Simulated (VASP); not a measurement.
# ZnS (P6_3mc) in VASP: notebook

The runs below take ZnS through elastic constants, with LDA.

Everything below comes from runs of VASP 6.6.1. Logs are shortened: lines on timing, memory, paths and dates and some standing lists are left out, and cuts for length are marked.

## 1. The cell of the first run

It takes space group P6_3mc (No. 186, hexagonal). Conventional cell: a = 3.617 Å, b = 3.617 Å, c = 5.971 Å, α = 90.00°, β = 90.00°, γ = 120.00°. Within 2.9 Å of Zn (site symmetry 3m) lie 4 S at 2.22 Å. Within 2.9 Å of S (site symmetry 3m) lie 4 Zn at 2.22 Å.

## 2. Elastic constants, LDA

INCAR reads:

```
SYSTEM = ZnS
ALGO     = Normal         ! electronic algorithm
EDIFF    = 1E-8           ! SCF threshold, eV
ENCUT    = 600            ! plane-wave cutoff, eV
IBRION   = 6              ! ionic algorithm
ISIF     = 3              ! what is computed and relaxed
ISMEAR   = 0              ! smearing method
LASPH    = .True.         ! aspherical terms in the spheres
LCHARG   = .False.        ! write CHGCAR
LREAL    = .False.        ! projectors in reciprocal space
LWAVE    = .False.        ! write WAVECAR
NELM     = 80             ! most SCF steps
NFREE    = 2            
NSW      = 1              ! ionic steps
POTIM    = 0.015          ! step
PREC     = Accurate       ! precision mode
SIGMA    = 0.01           ! smearing width, eV
```

KPOINTS reads:

```
k-points
0
Gamma
  6 6 4
  0 0 0
```

POSCAR reads:

```
ZnS
1.0
    3.6173214470      0.0000000000      0.0000000000
   -1.8086607235      3.1326922667      0.0000000000
    0.0000000000      0.0000000000      5.9710402558
Zn S
2 2
Direct
    0.3333333333      0.6666666667      0.0063829918
    0.6666666667      0.3333333333      0.5063829918
    0.3333333333      0.6666666667      0.3786170082
    0.6666666667      0.3333333333      0.8786170082
```

Potentials or basis: VASP PAW LDA potentials, release 64 (Zn, S).

Run with:

```sh
$ cat potpaw_LDA.64/Zn/POTCAR potpaw_LDA.64/S/POTCAR > POTCAR
$ mpirun -np 1 vasp_std > vasp.out
```

OUTCAR:

```text
SYSTEM = ZnS
   EDIFF = 1E-8
   ENCUT = 600
   IBRION = 6
   ISIF = 3
   ISMEAR = 0
   LASPH = .True.
   LREAL = .False.
   NELM = 80
   NFREE = 2
   NSW = 1
   POTIM = 0.015
   PREC = Accurate

 ion  position               nearest neighbor table
   1  0.333  0.667  0.006-   3 2.22   4 2.22   4 2.22   4 2.22
   2  0.667  0.333  0.506-   4 2.22   3 2.22   3 2.22   3 2.22
   3  0.333  0.667  0.379-   1 2.22   2 2.22   2 2.22   2 2.22
   4  0.667  0.333  0.879-   2 2.22   1 2.22   1 2.22   1 2.22

  LATTYP: Found a hexagonal cell.
 ALAT       =     3.6173214470
 C/A-ratio  =     1.6506800248

  Lattice vectors:

 A1 = (   3.6173214470,   0.0000000000,   0.0000000000)
 A2 = (  -1.8086607235,   3.1326922667,   0.0000000000)
 A3 = (   0.0000000000,   0.0000000000,   5.9710402558)

Analysis of symmetry for initial positions (statically):
=====================================================================
 Subroutine PRICEL returns:
 Original cell was already a primitive cell.

 Routine SETGRP: Setting up the symmetry group for a
 hexagonal supercell.

 Subroutine GETGRP returns: Found 12 space group operations
 (whereof  6 operations were pure point group operations)
 out of a pool of 24 trial point group operations.

The static configuration has the point symmetry C_3v.
 The point group associated with its full space group is C_6v.

Analysis of symmetry for dynamics (positions and initial velocities):
=====================================================================
 Subroutine PRICEL returns:
 Original cell was already a primitive cell.

 Routine SETGRP: Setting up the symmetry group for a
 hexagonal supercell.

 Subroutine GETGRP returns: Found 12 space group operations
 (whereof  6 operations were pure point group operations)
 out of a pool of 24 trial point group operations.

The dynamic configuration has the point symmetry C_3v.
 The point group associated with its full space group is C_6v.

 Subroutine INISYM returns: Found 12 space group operations
 (whereof  6 operations are pure point group operations),
 and found     1 'primitive' translations

----------------------------------------------------------------------------------------

                                     Primitive cell

  volume of cell :      67.6636

  direct lattice vectors                    reciprocal lattice vectors
     3.617321447  0.000000000  0.000000000     0.276447646  0.159607123  0.000000000
    -1.808660724  3.132692267  0.000000000     0.000000000  0.319214246  0.000000000
     0.000000000  0.000000000  5.971040256     0.000000000  0.000000000  0.167475006

  length of vectors
     3.617321447  3.617321447  5.971040256     0.319214246  0.319214246  0.167475006

  position of ions in fractional coordinates (direct lattice)
     0.333333333  0.666666667  0.006382992
     0.666666667  0.333333333  0.506382992
     0.333333333  0.666666667  0.378617008
     0.666666667  0.333333333  0.878617008

  ion indices of the primitive-cell ions
   primitive index   ion index
                 1           1
                 2           2
                 3           3
                 4           4

----------------------------------------------------------------------------------------

 KPOINTS: k-points

Automatic generation of k-mesh.
 Grid dimensions read from file:
 generate k-points for:    6    6    4

 Generating k-lattice:

  Cartesian coordinates                     Fractional coordinates (reciprocal lattice)
     0.046074608  0.026601187  0.000000000     0.166666667  0.000000000  0.000000000
     0.000000000  0.053202374  0.000000000     0.000000000  0.166666667  0.000000000
     0.000000000  0.000000000  0.041868751     0.000000000  0.000000000  0.250000000

  Length of vectors
[... 50 lines left out ...]
   NELM   =     80;   NELMIN=  2; NELMDL= -5     # of ELM steps
   EDIFF  = 0.1E-07   stopping-criterion for ELM
   LREAL  =      F    real-space projection
   EDIFFG = 0.1E-06   stopping-criterion for IOM
   NSW    =     85    number of steps for IOM
   IBRION =      6    ionic relax: 0-MD 1-quasi-New 2-CG
   NFREE  =      2    steps in history (QN), initial steepest desc. (CG)
   ISIF   =      3    stress and relaxation
   ISYM   =      2    0-nonsym 1-usesym 2-fastsym
   POTIM  = 0.0150    time-step for ionic-motion
   TEBEG  =    0.0;   TEEND  =   0.0 temperature during run
   PSTRESS=    0.0 pullay stress
   NELECT =      36.0000    total number of electrons
   NUPDOWN=      -1.0000    fix difference up-down
   EMIN   =  10.00;   EMAX   =-10.00  energy-range for DOS
   EFERMI =   0.00;   METHOD = LEGACY
   ISMEAR =     0;   SIGMA  =   0.01  broadening in eV -4-tet -1-fermi 0-gaus
   EFERMI_NEDOS =   21; number of points for ismear=-14 and -15
   IALGO  =     38    algorithm
   IMIX   =      4    mixing-type and parameters
     AMIX     =   0.40;   BMIX     =  1.00
     AMIX_MAG =   1.60;   BMIX_MAG =  1.00
  volume/ion in A,a.u.               =      16.92       114.15
  Fermi-wavevector in a.u.,A,eV,Ry     =   1.326551  2.506818 23.942694  1.759738
  Thomas-Fermi vector in A             =   2.455930
   LORBIT       =      0    0 simple, 1 ext, 2 COOP (PROOUT), +10 PAW based schemes
   GGA     = CA    functional components
   LHFCALC =     F    Hartree Fock is set to
   AEXX    =    0.0000 exact exchange contribution
   IVDW    =     0    specifies the selected vdW correction
   LEPSILON=     F    determine dielectric tensor
   LRPA    =     F    only Hartree local field effects (RPA)
 finite differences with symmetry
 non-spin polarized calculation
 Gauss-broadening in eV      SIGMA  =   0.01
  energy-cutoff  :      600.00
  volume of cell :       67.66
 maximum number of plane-waves:      2276
 NGX is ok and might be reduce to    30
   NGX = 15   NGY = 15   NGZ = 23

--------------------------------------- Ionic step        1  -------------------------------------------

 number of electron      36.0000016 magnetization

 Free energy of the ion-electron system (eV)
  ---------------------------------------------------
  ext. energy  EPLUGINS =         0.00000000
  ---------------------------------------------------
  free energy    TOTEN  =       -16.19334382 eV

  energy without entropy =      -16.19334382  energy(sigma->0) =      -16.19334382

------------------------ aborting loop because EDIFF is reached ----------------------------------------

  FORCE on cell =-STRESS in cart. coord.  units (eV):
  Direction    XX          YY          ZZ          XY          YZ          ZX
  --------------------------------------------------------------------------------------
  -------------------------------------------------------------------------------------
  Total        4.3681366      4.3681366      4.3674078      0.0000000      0.0000000     -0.0000000
  in kB      103.4312936    103.4312936    103.4140359      0.0000000      0.0000000     -0.0000000
  external PRESSURE =     103.4255410 kB  Pullay stress =       0.0000000 kB
[... 95 lines left out ...]
  FREE ENERGIE OF THE ION-ELECTRON SYSTEM (eV)
  ---------------------------------------------------
  free  energy   TOTEN  =       -16.1155497862 eV

  energy  without entropy=      -16.1155497862  energy(sigma->0) =      -16.11554979

[... ionic steps 4 to 18 ...]

--------------------------------------- Ionic step       19  -------------------------------------------

 number of electron      36.0000016 magnetization

------------------------ aborting loop because EDIFF is reached ----------------------------------------
[... 71 lines left out ...]
--------------------------------------- Ionic step       21  -------------------------------------------

 number of electron      36.0000016 magnetization

 Free energy of the ion-electron system (eV)
  ---------------------------------------------------
  ext. energy  EPLUGINS =         0.00000000
  ---------------------------------------------------
  free energy    TOTEN  =       -16.19179204 eV

  energy without entropy =      -16.19179204  energy(sigma->0) =      -16.19179204

 E-fermi :   3.6642     XC(G=0): -10.7551

 val. band max:        3.5560301195   @ k =   0.0000   0.0000   0.0000
 cond. band min:       6.2123358715   @ k =   0.0000   0.0000   0.0000
 fundamental gap:      2.6563057520
 Fermi energy:         3.6642437649

 k-point     1 :       0.0000    0.0000    0.0000
  band No.  band energies     occupation
      1     -10.8010      2.00000
      2      -9.5393      2.00000
      3      -3.7397      2.00000
      4      -3.6885      2.00000
      5      -3.6885      2.00000
      6      -3.5741      2.00000
[... 620 lines left out ...]
  FREE ENERGIE OF THE ION-ELECTRON SYSTEM (eV)
  ---------------------------------------------------
  free  energy   TOTEN  =       -16.1917920447 eV

  energy  without entropy=      -16.1917920447  energy(sigma->0) =      -16.19179204

 INTERNAL STRAIN TENSORS FROM STRAINED CELLS
 ============================================

 INTERNAL STRAIN TENSOR FOR ION    1 for displacements in x,y,z  (eV/Angst):
          X           Y           Z          XY          YZ          ZX
  --------------------------------------------------------------------------------
  x     0.00000     0.00000     0.00000    -9.09293     0.00000    -6.81392
  y    -9.11556     9.12613     0.00000     0.00010    -6.81401     0.00000
  z    -6.81646    -6.82131    12.54668    -0.00010    -0.00498    -0.00002

 INTERNAL STRAIN TENSORS FROM DISPLACED ATOMS
 ============================================

 INTERNAL STRAIN TENSOR FOR ION    1 for displacements in x,y,z  (eV/Angst):
          X           Y           Z          XY          YZ          ZX
  --------------------------------------------------------------------------------
  x     0.00000     0.00000     0.00000    -9.08978    -0.00000    -6.83136
  y    -9.08978     9.08978     0.00000    -0.00000    -6.83136     0.00000
  z    -6.87224    -6.87224    12.41909     0.00000     0.00000    -0.00000

 INTERNAL STRAIN TENSOR FOR ION    4 for displacements in x,y,z  (eV/Angst):
          X           Y           Z          XY          YZ          ZX
  --------------------------------------------------------------------------------
  x     0.00000     0.00000     0.00000    10.63634     0.00000     6.80764
  y    10.63634   -10.63634     0.00000     0.00000     6.80764     0.00000
  z     6.79211     6.79211   -12.50482     0.00000     0.00000     0.00000

 Eigenvectors and eigenvalues of the dynamical matrix
 ----------------------------------------------------

   1 f  =   12.040088 THz    75.650103 2PiTHz  401.614100 cm-1    49.793780 meV
             X         Y         Z           dx          dy          dz
     -0.000000  2.088462  0.038113    -0.000000    0.000000    0.186688
      1.808661  1.044231  3.023633     0.000000   -0.000000   -0.186688
     -0.000000  2.088462  2.260737    -0.000000    0.000000   -0.682017
      1.808661  1.044231  5.246258     0.000000   -0.000000    0.682017
[... 71 lines left out ...]
  12 f/i=    0.010278 THz     0.064577 2PiTHz    0.342826 cm-1     0.042505 meV
             X         Y         Z           dx          dy          dz
     -0.000000  2.088462  0.038113     0.237745    0.527724   -0.000000
      1.808661  1.044231  3.023633     0.237745    0.527724   -0.000000
     -0.000000  2.088462  2.260737     0.166840    0.370336   -0.000000
      1.808661  1.044231  5.246258     0.166840    0.370336   -0.000000

--------------------------------------------------------------------------------------------------------

 ELASTIC MODULI CONTR FROM IONIC RELAXATION (kBar)
 Direction    XX          YY          ZZ          XY          YZ          ZX
 --------------------------------------------------------------------------------
 XX        -740.5072    270.2231    428.9022      0.0000      0.0000     -0.0000
 YY         270.2231   -740.5072    428.9022     -0.0000     -0.0000      0.0000
 ZZ         428.9022    428.9022   -782.3232      0.0000     -0.0000      0.0000
 XY           0.0000     -0.0000      0.0000   -505.3651     -0.0000     -0.0000
 YZ          -0.0000      0.0000     -0.0000     -0.0000   -235.7217     -0.0000
 ZX          -0.0000      0.0000      0.0000     -0.0000     -0.0000   -235.7217
 --------------------------------------------------------------------------------

 TOTAL ELASTIC MODULI (kBar)
 Direction    XX          YY          ZZ          XY          YZ          ZX
 --------------------------------------------------------------------------------
 XX        1653.7320   1007.8870    851.4065      0.0000      0.0000     -0.0000
 YY        1007.8870   1653.7320    851.4065     -0.0000     -0.0000      0.0000
 ZZ         851.4065    851.4065   2045.0187      0.0000     -0.0000      0.0000
 XY           0.0000     -0.0000      0.0000    322.9225     -0.0000     -0.0000
 YZ          -0.0000      0.0000     -0.0000     -0.0000    266.8368     -0.0000
 ZX          -0.0000      0.0000      0.0000     -0.0000     -0.0000    266.8368
 --------------------------------------------------------------------------------
```

It took 14 min on 1 thread of Intel Xeon Platinum 8488C (Sapphire Rapids), shared host; peak memory 0.34 GiB.

Results:

```yaml
Voigt_bulk_modulus: 130 GPa
Highest_phonon_frequency_at_Γ_LO-TO_splitting_left_out: 402 cm⁻¹
```

Phonon frequencies in cm⁻¹ (negative: imaginary):
| q point | frequencies |
| --- | --- |
| (0.000, 0.000, 0.000) | 0 0 0 58 58 219 344 344 345 353 353 402 |

Elastic tensor in Voigt notation (GPa, in the Cartesian axes of the cell as first typed):
```
176 111  95   0   0   0
111 176  95   0   0   0
 95  95 215   0   0   0
  0   0   0  27   0   0
  0   0   0   0  27   0
  0   0   0   0   0  32
```

Clamped-ion elastic tensor (GPa):
```
250  84  53   0   0   0
 84 250  53   0   0   0
 53  53 293   0   0   0
  0   0   0  50   0   0
  0   0   0   0  50   0
  0   0   0   0   0  83
```

Note on the elastic constants: the cell is under a pressure of 10.3 GPa, the mean of the first three numbers on the first "in kB" line of OUTCAR. VASP's IBRION = 6 tables leave the pressure out of the nine constants of the upper-left block (C11, C12, …, C33). This is a convention, and it matters only for a stressed cell: the moduli and the test of stability need the slopes of stress against strain, which include it. So 10.3 GPa was added to those nine, and the others, such as C44, are unchanged. That makes C11 176 GPa in place of 165, and the Voigt bulk modulus 130 GPa in place of 120. The table in the OUTCAR excerpt is as VASP printed it.

Caveat: the cell is under stress, which shifts elastic constants.

## 3. Elastic constants, LDA

This run uses another cell than the first one, of 17.34 Å³/atom.

INCAR reads:

```
PREC = Accurate
ENCUT = 600
EDIFF = 1E-8
ISMEAR = 0
SIGMA = 0.01
LREAL = False
LASPH = True
NELM = 80
ALGO = Normal
ISIF = 3
LWAVE = False
LCHARG = True
GGA = CA
NBANDS = 26
IBRION = 6
NFREE = 2
POTIM = 0.015
NSW = 1
```

KPOINTS reads:

```
Automatic mesh
0
Gamma
  6 6 4
```

POSCAR reads:

```
ZnS
1.0
    3.6491794277      0.0000000000      0.0000000000
   -1.8245897138      3.1602820873      0.0000000000
    0.0000000000      0.0000000000      6.0132993636
Zn S
2 2
Direct
    0.3333333333      0.6666666667      0.0061233872
    0.6666666667      0.3333333333      0.5061233872
    0.3333333333      0.6666666667      0.3788766128
    0.6666666667      0.3333333333      0.8788766128
```

Potentials or basis: VASP PAW LDA potentials, release 64 (Zn, S).

Run with:

```sh
$ cat potpaw_LDA.64/Zn/POTCAR potpaw_LDA.64/S/POTCAR > POTCAR
$ mpirun -np 1 vasp_std > vasp.out
```

Wall time 15 min (1 thread of Intel Xeon Platinum 8488C (Sapphire Rapids), shared host); peak memory 0.34 GiB.

It converged, with:

- Voigt bulk modulus: 118 GPa
- Highest phonon frequency at Γ, LO-TO splitting left out: 388 cm⁻¹

Phonon frequencies in cm⁻¹ (negative: imaginary):
```tsv
q point	frequencies
(0.000, 0.000, 0.000)	0 0 0 62 62 214 330 330 330 339 339 388
```

Elastic tensor in Voigt notation (GPa, in the Cartesian axes of the cell as first typed):
```
166  98  82   0   0   0
 98 166  82   0   0   0
 82  82 201   0   0   0
  0   0   0  28   0   0
  0   0   0   0  28   0
  0   0   0   0   0  34
```

Clamped-ion elastic tensor (GPa):
```
229  74  46   0   0   0
 74 229  46   0   0   0
 46  46 267   0   0   0
  0   0   0  48   0   0
  0   0   0   0  48   0
  0   0   0   0   0  77
```

Note on the elastic constants: here the cell is under a pressure of 7.3 GPa, so 7.3 GPa was added to the nine constants of the upper-left block (C11, C12, …, C33). That makes C11 166 GPa in place of 158, and the Voigt bulk modulus 118 GPa in place of 110.

Caveat: the cell is under stress, which shifts elastic constants.

## 4. Elastic constants, LDA

This run uses another cell than the first one, of 17.82 Å³/atom.

INCAR reads:

```
SYSTEM = ZnS
PREC = Accurate
ENCUT = 600
EDIFF = 1E-8
ISMEAR = 0
SIGMA = 0.01
LREAL = .FALSE.
LASPH = .TRUE.
NELM = 60
ALGO = Normal
ISIF = 3
LWAVE = .FALSE.
LCHARG = .FALSE.
GGA = CA
IBRION = 6
NFREE = 2
POTIM = 0.015
NSW = 1
```

KPOINTS reads:

```
Automatic mesh
0
G
  6 6 4
  0 0 0
```

POSCAR reads:

```
ZnS
1.0
    3.6843089966      0.0000000000      0.0000000000
   -1.8421544983      3.1907051864      0.0000000000
    0.0000000000      0.0000000000      6.0629765826
Zn S
2 2
Direct
    0.3333333333      0.6666666667      0.0058832024
    0.6666666667      0.3333333333      0.5058832024
    0.3333333333      0.6666666667      0.3791167976
    0.6666666667      0.3333333333      0.8791167976
```

Run with:

```sh
$ cat potpaw_LDA.64/Zn/POTCAR potpaw_LDA.64/S/POTCAR > POTCAR
$ mpirun -np 1 vasp_std > vasp.out
```

It took 15 min on 1 thread of Intel Xeon Platinum 8488C (Sapphire Rapids), shared host; peak memory 0.34 GiB.

It converged, with:

```
Voigt bulk modulus                                      : 105 GPa
Highest phonon frequency at Γ, LO-TO splitting left out : 372 cm⁻¹
```

Phonon frequencies in cm⁻¹ (negative: imaginary):
```
              q point                              frequencies
(0.000, 0.000, 0.000)  0 0 0 63 63 208 314 316 316 323 323 372
```

Elastic tensor in Voigt notation (GPa, in the Cartesian axes of the cell as first typed):
```
154  85  70   0   0   0
 85 154  70   0   0   0
 70  70 187   0   0   0
  0   0   0  29   0   0
  0   0   0   0  29   0
  0   0   0   0   0  35
```

Clamped-ion elastic tensor (GPa):
```
207  65  40   0   0   0
 65 207  40   0   0   0
 40  40 240   0   0   0
  0   0   0  45   0   0
  0   0   0   0  45   0
  0   0   0   0   0  71
```

Note on the elastic constants: here the cell is under a pressure of 4.3 GPa, so 4.3 GPa was added to the nine constants of the upper-left block (C11, C12, …, C33). That makes C11 154 GPa in place of 150, and the Voigt bulk modulus 105 GPa in place of 101.

Caveat: the cell is under stress, which shifts elastic constants.

## 5. Elastic constants, LDA

This run uses another cell than the first one, of 18.18 Å³/atom.

INCAR reads:

```
SYSTEM = ZnS
  PREC = Accurate
  ENCUT = 600
  EDIFF = 1E-8
  ISMEAR = 0
  SIGMA = 0.01
  LREAL = .FALSE.
  LASPH = .TRUE.
  NELM = 100
  ALGO = Normal
  ISIF = 3
  LWAVE = .FALSE.
  LCHARG = .TRUE.
  GGA = CA
  NBANDS = 26
  IBRION = 6
  NFREE = 2
  POTIM = 0.015
  NSW = 1
```

KPOINTS reads:

```
regular mesh
0
G
  6 6 4
  0 0 0
```

POSCAR reads:

```
ZnS
1.0
    3.7104426437      0.0000000000      0.0000000000
   -1.8552213218      3.2133375887      0.0000000000
    0.0000000000      0.0000000000      6.0998685985
Zn S
2 2
Direct
    0.3333333333      0.6666666667      0.0056984989
    0.6666666667      0.3333333333      0.5056984989
    0.3333333333      0.6666666667      0.3793015011
    0.6666666667      0.3333333333      0.8793015011
```

Run with:

```sh
$ cat potpaw_LDA.64/Zn/POTCAR potpaw_LDA.64/S/POTCAR > POTCAR
$ mpirun -np 1 vasp_std > vasp.out
```

It took 17 min on 1 thread of Intel Xeon Platinum 8488C (Sapphire Rapids), shared host; peak memory 0.35 GiB.

It converged, with:

```yaml
Voigt_bulk_modulus: 96 GPa
Highest_phonon_frequency_at_Γ_LO-TO_splitting_left_out: 362 cm⁻¹
```

Phonon frequencies in cm⁻¹ (negative: imaginary):
| q point | frequencies |
| --- | --- |
| (0.000, 0.000, 0.000) | 0 0 0 66 66 206 303 306 306 312 312 362 |

Elastic tensor in Voigt notation (GPa, in the Cartesian axes of the cell as first typed):
```
146  76  61   0   0   0
 76 146  61   0   0   0
 61  61 177   0   0   0
  0   0   0  30   0   0
  0   0   0   0  30   0
  0   0   0   0   0  35
```

Clamped-ion elastic tensor (GPa):
```
192  58  36   0   0   0
 58 192  36   0   0   0
 36  36 222   0   0   0
  0   0   0  44   0   0
  0   0   0   0  44   0
  0   0   0   0   0  67
```

Note on the elastic constants: here the cell is under a pressure of 2.3 GPa, so 2.3 GPa was added to the nine constants of the upper-left block (C11, C12, …, C33). That makes C11 146 GPa in place of 144, and the Voigt bulk modulus 96 GPa in place of 94.

Caveat: the cell is under stress, which shifts elastic constants.
